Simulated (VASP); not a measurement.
Crystal: BP.

```xyz
2
Lattice="-0.0529 2.2834 2.2834 2.2834 -0.0529 2.2834 2.2834 2.2834 -0.0529" Properties=species:S:1:pos:R:3 pbc="T T T"
B    -0.0035   -0.0035   -0.0035
P     1.1320    1.1320    1.1320
```

This cell differs from its parent crystal: epitaxial 111 strain +3.0%.

Base run:

* Program: VASP 6.6.1
* Functional: PBE
* Potentials or basis: VASP PAW PBE potentials, release 64 (B, P)
* Cutoff: 520 eV
* k mesh: 10 × 10 × 10
* Occupations: fermi-dirac, width 0.02 eV
* Spin: no spin polarisation

Its results: band gap on the k mesh 1.14 eV (least direct gap 3.01 eV); pressure -6.9 GPa.

Question: The run is repeated on the same cell with these changes: functional from PBE to r2SCAN; occupations from fermi-dirac, width 0.02 eV to gaussian, width 0.01 eV. What comes out?

Answer: Band gap on the k mesh 1.34 eV (least direct gap 3.24 eV); pressure -8.6 GPa.

Caveats: the cell stands under tension; the PAW data sets were made with another functional, which shifts forces and pressure a little (at least some runs).

A k mesh can miss the band edges.

Wall time of the runs with 2 atoms in the input: PBE single point, 21 s; r2SCAN single point, 75 s. They ran on one MPI rank of Intel Xeon 8259CL. Launch command: `mpirun -np 1 vasp_std > vasp.out`. Each time covers all that its run computed. The hosts were shared with other jobs, which can slow a run.
